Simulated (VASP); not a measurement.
# Si20H8Cl3 in VASP: notebook

Runs on Si20H8Cl3. Level: LDA. Tasks: single point.

Everything below comes from runs of VASP 6.6.1. Logs are shortened: lines on timing, memory, paths and dates and some standing lists are left out, and cuts for length are marked.

### 1 The cell of the first run

The cell holds a slab with vacuum, 31 atoms: a = 7.679 Å, b = 7.679 Å, c = 19.220 Å, α = 90.00°, β = 90.00°, γ = 90.00°.

### 2 Single point, LDA

Input file INCAR:

```
ALGO     = Normal         # electronic algorithm
EDIFF    = 1E-6           # SCF threshold, eV
ENCUT    = 400            # plane-wave cutoff, eV
GGA      = CA             # functional
GGA_COMPAT= F            
ISIF     = 2              # what is computed and relaxed
ISMEAR   = -1             # smearing method
LASPH    = T              # aspherical terms in the spheres
LCHARG   = F              # write CHGCAR
LREAL    = Auto         
LWAVE    = F              # write WAVECAR
NBANDS   = 76             # bands
NELM     = 120            # most SCF steps
NELMDL   = -8           
PREC     = Accurate       # precision mode
SIGMA    = 0.05           # smearing width, eV
```

Input file KPOINTS:

```
k-points
0
Gamma
  1 1 1
```

Input file POSCAR:

```
Si20H8Cl3
1.0
    7.6791800000      0.0000000000      0.0000000000
    0.0000000000      7.6791800000      0.0000000000
    0.0000000000      0.0000000000     19.2197350000
H Si Cl
8 20 3
Direct
    0.4093926695      0.0000000000      0.0520298537
    0.0906086327      0.0000000000      0.0520298537
    0.9093939718      0.0000000000      0.0520298537
    0.5906099349      0.0000000000      0.0520298537
    0.4093926695      0.5000013022      0.0520298537
    0.0906086327      0.5000013022      0.0520298537
    0.9093939718      0.5000013022      0.0520298537
    0.5906099349      0.5000013022      0.0520298537
    0.2500006511      0.0000000000      0.0970616921
    0.7500019533      0.0000000000      0.0970616921
    0.2500006511      0.5000013022      0.0970616921
    0.7500019533      0.5000013022      0.0970616921
    0.2599886967      0.2477347842      0.1626609316
    0.7636231994      0.2510033623      0.1597784777
    0.2514721624      0.7529319537      0.1650803198
    0.7470328863      0.7468766196      0.1665475617
    0.0083472454      0.2578139853      0.2281873293
    0.5058352585      0.2636218971      0.2243683381
   -0.0041150227      0.7510958201      0.2342904312
    0.4977745020      0.7569297764      0.2389731180
   -0.0343786706      0.0085946677      0.2960654764
    0.5018634802      0.0188952466      0.2994734319
    0.0027346670      0.4964462351      0.2991352378
    0.5080750809      0.5006393912      0.3011748081
    0.2270034040      0.1174604580      0.3136515670
    0.7375917741      0.1148429910      0.3661913133
    0.2484900732      0.4019439576      0.3517998557
    0.7566432874      0.4231050711      0.3589019307
    0.7605239101      0.0003516000      0.4636432292
    0.2331759381      0.3712505762      0.4602248678
    0.7539216427      0.5326089504      0.4594600290
```

Potentials or basis: VASP PAW LDA potentials, release 64 (H, Si, Cl).

Started as:

```bash
> cat potpaw_LDA.64/H/POTCAR potpaw_LDA.64/Si/POTCAR potpaw_LDA.64/Cl/POTCAR > POTCAR
> mpirun -np 1 vasp_gam > vasp.out
```

OUTCAR:

```text
EDIFF = 1E-6
   ENCUT = 400
   GGA = CA
   ISIF = 2
   ISMEAR = -1
   LASPH = T
   LREAL = Auto
   NELM = 120
   NELMDL = -8
   PREC = Accurate

 ion  position               nearest neighbor table
   1  0.409  0.000  0.052-   9 1.50
   2  0.091  0.000  0.052-   9 1.50
   3  0.909  0.000  0.052-  10 1.50
   4  0.591  0.000  0.052-  10 1.50
   5  0.409  0.500  0.052-  11 1.50
   6  0.091  0.500  0.052-  11 1.50
   7  0.909  0.500  0.052-  12 1.50
   8  0.591  0.500  0.052-  12 1.50
   9  0.250  0.000  0.097-   1 1.50   2 1.50  13 2.28  15 2.30
  10  0.750  0.000  0.097-   4 1.50   3 1.50  14 2.28  16 2.36
  11  0.250  0.500  0.097-   5 1.50   6 1.50  13 2.31  15 2.34
  12  0.750  0.500  0.097-   8 1.50   7 1.50  14 2.26  16 2.32
  13  0.260  0.248  0.163-  18 2.23   9 2.28  17 2.31  11 2.31  25 3.08
  14  0.764  0.251  0.160-  12 2.26  10 2.28  17 2.29  18 2.34
  15  0.251  0.753  0.165-   9 2.30  11 2.34  20 2.37  19 2.37
  16  0.747  0.747  0.167-  19 2.31  12 2.32  10 2.36  20 2.37
  17  0.008  0.258  0.228-  23 2.28  14 2.29  13 2.31  21 2.34  25 2.58
  18  0.506  0.264  0.224-  13 2.23  14 2.34  24 2.34  22 2.37  25 2.96
  19  0.996  0.751  0.234-  16 2.31  21 2.32  23 2.32  15 2.37
  20  0.498  0.757  0.239-  24 2.30  22 2.32  15 2.37  16 2.37
  21  0.966  0.009  0.296-  25 2.20  19 2.32  17 2.34  26 2.36
  22  0.502  0.019  0.299-  25 2.26  20 2.32  26 2.34  18 2.37
  23  0.003  0.496  0.299-  27 2.26  28 2.28  17 2.28  19 2.32
  24  0.508  0.501  0.301-  28 2.29  20 2.30  18 2.34  27 2.34
  25  0.227  0.117  0.314-  21 2.20  22 2.26  27 2.31  17 2.58  18 2.96  13 3.08
  26  0.738  0.115  0.366-  29 2.08  22 2.34  21 2.36  28 2.38
  27  0.248  0.402  0.352-  30 2.10  23 2.26  25 2.31  24 2.34
  28  0.757  0.423  0.359-  31 2.11  23 2.28  24 2.29  26 2.38
  29  0.761  0.000  0.464-  26 2.08
  30  0.233  0.371  0.460-  27 2.10
  31  0.754  0.533  0.459-  28 2.11

  LATTYP: Found a simple tetragonal cell.
 ALAT       =     7.6791800000
 C/A-ratio  =     2.5028368914

  Lattice vectors:

 A1 = (   7.6791800000,   0.0000000000,   0.0000000000)
 A2 = (   0.0000000000,   7.6791800000,   0.0000000000)
 A3 = (   0.0000000000,   0.0000000000,  19.2197350000)

Analysis of symmetry for initial positions (statically):
=====================================================================
 Subroutine PRICEL returns:
 Original cell was already a primitive cell.

 Routine SETGRP: Setting up the symmetry group for a
 simple tetragonal supercell.

 Subroutine GETGRP returns: Found  1 space group operations
[... 156 lines left out ...]
   NFREE  =      0    steps in history (QN), initial steepest desc. (CG)
   ISIF   =      2    stress and relaxation
   ISYM   =      2    0-nonsym 1-usesym 2-fastsym
   POTIM  = 0.5000    time-step for ionic-motion
   TEBEG  =    0.0;   TEEND  =   0.0 temperature during run
   PSTRESS=    0.0 pullay stress
   NELECT =     109.0000    total number of electrons
   NUPDOWN=      -1.0000    fix difference up-down
   EMIN   =  10.00;   EMAX   =-10.00  energy-range for DOS
   EFERMI =   0.00;   METHOD = LEGACY
   ISMEAR =    -1;   SIGMA  =   0.05  broadening in eV -4-tet -1-fermi 0-gaus
   EFERMI_NEDOS =   21; number of points for ismear=-14 and -15
   IALGO  =     38    algorithm
   IMIX   =      4    mixing-type and parameters
     AMIX     =   0.40;   BMIX     =  1.00
     AMIX_MAG =   1.60;   BMIX_MAG =  1.00
  volume/ion in A,a.u.               =      36.56       246.72
  Fermi-wavevector in a.u.,A,eV,Ry     =   0.750052  1.417393  7.654336  0.562578
  Thomas-Fermi vector in A             =   1.846714
   LORBIT       =      0    0 simple, 1 ext, 2 COOP (PROOUT), +10 PAW based schemes
   GGA     = CA    functional components
   LHFCALC =     F    Hartree Fock is set to
   AEXX    =    0.0000 exact exchange contribution
   IVDW    =     0    specifies the selected vdW correction
   LEPSILON=     F    determine dielectric tensor
   LRPA    =     F    only Hartree local field effects (RPA)
 non-spin polarized calculation
  energy-cutoff  :      400.00
  volume of cell :     1133.38
 maximum number of plane-waves:     10260
 NGX is ok and might be reduce to    50
   NGX = 25   NGY = 25   NGZ = 63

 number of electron     108.9999976 magnetization

 Free energy of the ion-electron system (eV)
  ---------------------------------------------------
  ext. energy  EPLUGINS =         0.00000000
  ---------------------------------------------------
  free energy    TOTEN  =      -145.80160236 eV

  energy without entropy =     -145.73228313  energy(sigma->0) =     -145.76694275

 E-fermi :  -0.6427     XC(G=0):  -4.8556

 val. band max:       -0.6426916476   @ k =   0.0000   0.0000   0.0000
 cond. band min:       0.0833550859   @ k =   0.0000   0.0000   0.0000
 fundamental gap:      0.7260467335
 Fermi energy:        -0.6426912044

 k-point     1 :       0.0000    0.0000    0.0000
  band No.  band energies     occupation
      1     -16.5391      2.00000
      2     -16.3939      2.00000
      3     -16.2098      2.00000
      4     -12.7734      2.00000
      5     -11.3620      2.00000
      6     -10.8394      2.00000
[... 58 lines left out ...]
     65       1.5346      0.00000
     66       1.9779      0.00000
 [bands above 66 left out]

------------------------ aborting loop because EDIFF is reached ----------------------------------------

  FORCE on cell =-STRESS in cart. coord.  units (eV):
  Direction    XX          YY          ZZ          XY          YZ          ZX
  --------------------------------------------------------------------------------------
  -------------------------------------------------------------------------------------
  Total       36.2693305     10.4163184     -6.2914887     -0.2080790      0.1359737      2.3233299
  in kB       51.2711468     14.7247436     -8.8937909     -0.2941452      0.1922155      3.2843117
  external PRESSURE =      19.0340331 kB  Pullay stress =       0.0000000 kB

 VOLUME and BASIS-vectors are now :
 -----------------------------------------------------------------------------
  energy-cutoff  :      400.00
  volume of cell :     1133.38
      direct lattice vectors                 reciprocal lattice vectors
     7.679180000  0.000000000  0.000000000     0.130222237  0.000000000  0.000000000
     0.000000000  7.679180000  0.000000000     0.000000000  0.130222237  0.000000000
     0.000000000  0.000000000 19.219735000     0.000000000  0.000000000  0.052029854

 POSITION                                       TOTAL-FORCE (eV/Angst)
 -----------------------------------------------------------------------------------
      3.14380      0.00000      1.00000        -0.725516     -0.029833      0.039420
      0.69580      0.00000      1.00000         0.713301      0.019339      0.102839
      6.98340      0.00000      1.00000        -0.766844     -0.139828      0.026772
      4.53540      0.00000      1.00000         0.717616      0.015684      0.108116
      3.14380      3.83960      1.00000        -0.613845      0.070347      0.057347
      0.69580      3.83960      1.00000         0.677992      0.052837      0.095233
[... 23 lines left out ...]
      1.79060      2.85090      8.84540         0.094761      0.165866     -0.494408
      5.78950      4.09000      8.83070         0.040551     -0.282561     -0.667080
 -----------------------------------------------------------------------------------
    total drift:                                0.000818     -0.000950      0.002816

  FREE ENERGIE OF THE ION-ELECTRON SYSTEM (eV)
  ---------------------------------------------------
  free  energy   TOTEN  =      -145.8016023638 eV

  energy  without entropy=     -145.7322831318  energy(sigma->0) =     -145.76694275
```

stdout:

```text
POSCAR found type information on POSCAR H SiCl
 POSCAR found :  3 types and      31 ions
 scaLAPACK will be used
 LDA part: xc-table for (Slater(with rela. corr.)+CA(PZ))
 , standard interpolation
 POSCAR, INCAR and KPOINTS ok, starting setup
 FFT: planning ... GRIDC
 FFT: planning ... GRID_SOFT
 FFT: planning ... GRID
 WAVECAR not read
 entering main loop
```

It took 2.8 min on 1 thread of Intel Xeon 8481C, shared host; peak memory 0.48 GiB.

Results:

| Property | Result |
| --- | --- |
| Free energy | -145.8016 eV |
| Largest force | 1.183 eV/Å |
| Band gap on the k mesh | zero (an odd number of electrons rules out a gap without spin polarisation) |

Forces in eV/Å, atoms in the order of the input:
```
H   -0.726 -0.030  0.039
H    0.713  0.019  0.103
H   -0.767 -0.140  0.027
H    0.718  0.016  0.108
H   -0.614  0.070  0.057
H    0.678  0.053  0.095
H   -0.761  0.187 -0.034
H    0.656 -0.034  0.018
Si   0.062 -0.155 -0.188
Si   0.101 -0.415 -0.105
Si  -0.062  0.093  0.112
Si   0.103  0.206 -0.340
Si  -0.517  0.266  0.087
Si  -0.572 -0.009  0.455
Si  -0.148 -0.084  0.664
Si  -0.268  0.144  0.045
Si  -0.041 -0.148 -0.668
Si   1.134 -0.256  0.216
Si   0.141  0.043 -0.124
Si   0.272  0.088 -0.377
Si  -0.220  0.025  0.386
Si  -0.331  0.178 -0.079
Si  -0.223  0.521 -0.027
Si  -0.488 -0.243 -0.004
Si   0.771 -0.303 -0.077
Si   0.097 -0.699 -0.161
Si   0.433  0.052  0.484
Si  -0.209  0.329  0.872
Cl  -0.068  0.343 -0.423
Cl   0.095  0.166 -0.494
Cl   0.041 -0.283 -0.667
```

Caveat: the k points lie up to 0.82 Å⁻¹ apart, too coarse for converged energies and pressures of a metal; there is no dipole correction, which matters where the two faces differ; an odd number of electrons without spin polarisation forces a metal; a magnetic or distorted state may lie lower.

### 3 Single point, LDA

Input file INCAR:

```
PREC = Accurate
ENCUT = 400
EDIFF = 1E-6
ISMEAR = -1
SIGMA = 0.05
LREAL = Auto
LASPH = T
NELM = 120
ALGO = Normal
ISIF = 2
LWAVE = F
LCHARG = F
GGA = CA
NBANDS = 76
GGA_COMPAT = F
NELMDL = -8
```

Input file KPOINTS:

```
Automatic mesh
0
Gamma
  1 1 1
```

Input file POSCAR:

```
Si20H8Cl3
1.0
    7.6791800000      0.0000000000      0.0000000000
    0.0000000000      7.6791800000      0.0000000000
    0.0000000000      0.0000000000     19.2197350000
H Si Cl
8 20 3
Direct
    0.4093926695      0.0000000000      0.0520298537
    0.0906086327      0.0000000000      0.0520298537
    0.9093939718      0.0000000000      0.0520298537
    0.5906099349      0.0000000000      0.0520298537
    0.4093926695      0.5000013022      0.0520298537
    0.0906086327      0.5000013022      0.0520298537
    0.9093939718      0.5000013022      0.0520298537
    0.5906099349      0.5000013022      0.0520298537
    0.2500006511      0.0000000000      0.0970616921
    0.7500019533      0.0000000000      0.0970616921
    0.2500006511      0.5000013022      0.0970616921
    0.7500019533      0.5000013022      0.0970616921
    0.2522014069      0.2586343854      0.1638888361
    0.7737675116      0.2511466068      0.1563653193
    0.2517065624      0.7395320855      0.1700543738
    0.7586096432      0.7560572874      0.1675569408
    0.0131784904      0.2806028769      0.2355339447
    0.5158233041      0.2667862975      0.2154920450
   -0.0061595118      0.7764631119      0.2434841063
    0.5213317047      0.7624381770      0.2352946073
   -0.0011199112      0.0237264916      0.3096556742
    0.5116952591      0.0223852026      0.3001966468
   -0.0104177790      0.5123854370      0.3089532712
    0.5104060590      0.5008607690      0.2957064705
    0.2588427410      0.1220833474      0.3361544787
    0.7637534216      0.1244013033      0.3702444389
    0.2586213632      0.4296812941      0.3482045928
    0.7497675533      0.4223367599      0.3634857609
    0.7648212439      0.0440932495      0.4730398208
    0.2969718121      0.5429225516      0.4463953327
    0.7361983962      0.4858461450      0.4656047547
```

Potentials or basis: VASP PAW LDA potentials, release 64 (H, Si, Cl).

Started as:

```bash
> cat potpaw_LDA.64/H/POTCAR potpaw_LDA.64/Si/POTCAR potpaw_LDA.64/Cl/POTCAR > POTCAR
> mpirun -np 1 vasp_gam > vasp.out
```

Run time: 2.3 min. Hardware: 1 thread of Intel Xeon 8481C, shared host; peak memory 0.5 GiB.

Results (log left out):

| Item | Value |
| --- | --- |
| Free energy | -144.9205 eV |
| Largest force | 1.658 eV/Å |
| Band gap on the k mesh | zero (an odd number of electrons rules out a gap without spin polarisation) |

Forces on the atoms (eV/Å):
```
H   -0.782  0.052  0.122
H    0.709 -0.032  0.091
H   -0.761 -0.204 -0.104
H    0.724  0.031  0.153
H   -0.737  0.128  0.073
H    0.674  0.136  0.069
H   -0.772  0.250 -0.079
H    0.706  0.066  0.176
Si  -0.186 -0.403  0.663
Si   0.437 -0.203 -0.596
Si  -0.154  0.151 -0.153
Si   0.434  0.821 -0.309
Si   0.209 -0.782 -0.079
Si  -0.100 -0.182  1.212
Si   0.191  1.478  0.369
Si   0.371 -0.217 -0.303
Si  -0.338 -1.225 -0.639
Si   0.231 -0.368  1.078
Si   0.714 -1.426 -0.451
Si  -1.482 -0.239  0.561
Si  -0.075  0.593 -0.338
Si   1.102  0.389 -0.332
Si   0.683  1.211 -0.592
Si   0.581  0.079 -0.734
Si  -0.116  0.661 -0.115
Si  -0.967 -1.150 -0.381
Si  -0.417  0.024  0.700
Si  -0.781  0.279 -0.038
Cl  -0.026  0.024 -0.401
Cl  -0.105 -0.271 -0.119
Cl   0.033  0.331  0.495
```

Levels at points of the mesh, in eV from the Fermi level:
```
           k point  band 51  band 52  band 53  band 54  band 55  band 56  band 57  band 58
(0.00, 0.00, 0.00)    -1.11    -0.99    -0.81    -0.60     0.00     0.79     1.09     1.14
```

Caveat: the k points lie up to 0.82 Å⁻¹ apart, too coarse for converged energies and pressures of a metal; the atoms stand as in a frame of molecular dynamics; there is no dipole correction, which matters where the two faces differ; an odd number of electrons without spin polarisation forces a metal; a magnetic or distorted state may lie lower.

The gap in the log of VASP goes by the Fermi energy; the results here count the filled bands.